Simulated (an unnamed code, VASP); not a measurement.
## GaN: VASP beside the unnamed code

Contents of INCAR:

```
SYSTEM = GaN
  ALGO = Normal
  EDIFF = 1E-7
  ENCUT = 520
  GGA = PE
  ISIF = 2
  ISMEAR = 0
  LASPH = .TRUE.
  LCHARG = .TRUE.
  LELF = .TRUE.
  LREAL = .FALSE.
  LVHAR = .TRUE.
  LWAVE = .FALSE.
  NBANDS = 16
  NELM = 60
  PREC = Accurate
  SIGMA = 0.01
```

File KPOINTS:

```
k-points
0
G
  8 8 8
  0 0 0
```

File POSCAR:

```
GaN
1.0
    0.0000000000      2.2535006100      2.2535006100
    2.2535006100      0.0000000000      2.2535006100
    2.2535006100      2.2535006100      0.0000000000
Ga N
1 1
Direct
    0.0000000000      0.0000000000      0.0000000000
    0.7056245949      0.7943754029      0.7056245949
```

Input for the unnamed code:

```yaml
crystal:
  lattice:
    - [0.0, 2.25350061, 2.25350061]
    - [2.25350061, 0.0, 2.25350061]
    - [2.25350061, 2.25350061, 0.0]
  atoms:
    - { symbol: Ga, position: [0.0, 0.0, 0.0] }
    - { symbol: "N", position: [0.7056245948830695, 0.7943754028981602, 0.7056245948830695] }
kpoints:
  mp_grid:
    grid: [8, 8, 8]
scf:
  convergence:
    dr2_threshold: 1.0e-10
  occupations:
    method: fixed
output:
  forces: true
```

Alike in both runs: task single point; functional PBE; k mesh 8 × 8 × 8; no spin polarisation.

|  | VASP | unnamed code |
| --- | --- | --- |
| version | VASP 6.6.1 | unnamed code |
| potentials or method | VASP PAW PBE potentials, release 64 (Ga_d, N) | plane waves, PAW |
| plane-wave cutoff (eV) | 520 | 420 |
| occupations | gaussian, width 0.01 eV | fixed |
| valence electrons in the cell | 18 | 18 |

```tsv
	VASP	unnamed code	unnamed code less VASP
rms of the force components (eV/Å)	1.342	1.363	+0.0208
```

Atom by atom the forces differ by 0.021 eV/Å (rms over components).
